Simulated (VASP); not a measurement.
## CdS: relaxation of cell and atoms with LDA

The system is CdS.

```
CELL_PARAMETERS angstrom
4.07343 0.00000 0.00000
-2.03672 3.52769 0.00000
0.00000 0.00000 6.63872
ATOMIC_POSITIONS crystal
Cd 0.33333 0.66667 0.99948
Cd 0.66667 0.33333 0.49948
S 0.33333 0.66667 0.37552
S 0.66667 0.33333 0.87552
```

```yaml
Program: VASP 6.6.1
Task: relaxation of cell and atoms
Functional: LDA
Potentials_or_basis: VASP PAW LDA potentials, release 64 (Cd, S)
Cutoff: 500 eV
k_mesh: 6 × 6 × 4
Occupations: gaussian, width 0.01 eV
Spin: no spin polarisation
Target_pressure: 15 GPa
Dipole_correction: no
Further_INCAR_settings: ALGO = Normal; EDIFF = 1e-07; IBRION = 2; EDIFFG = -0.002; NSW = 100; ISIF = 3
```

* Relaxed volume: 20.58 Å³/atom
* Relaxed cell: a = 3.860 Å, b = 3.860 Å, c = 6.378 Å, α = 90.00°, β = 90.00°, γ = 120.00°
* Space group after relaxing (to 0.1 Å): P6_3mc (No. 186)
* Energy change on relaxing (the run minimises the enthalpy): +140.5 meV/atom
* Ionic steps: 15
* Pressure after relaxing: 15.0 GPa
* Band gap on the k mesh: 1.34 eV

Step by step:
| step | energy change (eV) | largest force (eV/Å) | pressure (GPa) | volume (Å³) |
| --- | --- | --- | --- | --- |
| 1 | 0.0000 | 0.0022 | 0.55 | 95.40 |
| 2 | 3.0898 | 0.0752 | 49.26 | 68.68 |
| 3 | 0.5127 | 0.0231 | 14.19 | 82.85 |
| 4 | 0.5505 | 0.0241 | 14.85 | 82.43 |
| 5 | 0.5736 | 0.0247 | 15.24 | 82.19 |
| 6 | 0.5424 | 0.0095 | 14.69 | 82.52 |
| 7 | 0.5571 | 0.0167 | 14.96 | 82.36 |
| 8 | 0.5574 | 0.0143 | 14.96 | 82.36 |
| 9 | 0.5583 | 0.0070 | 14.98 | 82.35 |
| 10 | 0.5604 | 0.0087 | 15.00 | 82.32 |
| 11 | 0.5654 | 0.0437 | 15.04 | 82.27 |
| 12 | 0.5627 | 0.0250 | 15.02 | 82.30 |
| 13 | 0.5623 | 0.0142 | 15.01 | 82.30 |
| 14 | 0.5619 | 0.0022 | 15.00 | 82.30 |
| 15 | 0.5619 | 0.0002 | 15.00 | 82.30 |

Final structure:
```
Cd S
1.0
     3.86017    0.00000    0.00000
    -1.93009    3.34301    0.00000
     0.00000    0.00000    6.37781
Cd S
2 2
Direct
  0.33333 0.66667 0.00170
  0.66667 0.33333 0.50170
  0.33333 0.66667 0.37330
  0.66667 0.33333 0.87330
```

Levels at points of the mesh, in eV from the valence-band top:
```csv
k point,band 14,band 15,band 16,band 17,band 18,band 19,band 20,band 21,band 22
"(0.00, 0.00, 0.00)",-1.08,-1.08,-0.14,0.00,0.00,1.34,2.88,6.24,6.24
"(0.50, 0.00, 0.00)",-4.50,-3.73,-2.66,-1.97,-1.07,3.61,3.81,4.68,6.72
"(0.00, 0.00, 0.50)",-3.12,-0.57,-0.57,-0.57,-0.57,3.00,3.00,6.11,6.11
"(0.50, 0.00, 0.50)",-5.34,-1.97,-1.97,-1.91,-1.91,3.17,3.17,5.21,5.21
```

It took 6.6 min on 1 thread of Intel Xeon 8481C, on a shared host, peak memory 0.2 GiB.

Caveat: the cell is relaxed towards a set pressure, so the run minimises the enthalpy, not the energy. LDA usually gives volumes a few per cent too small.
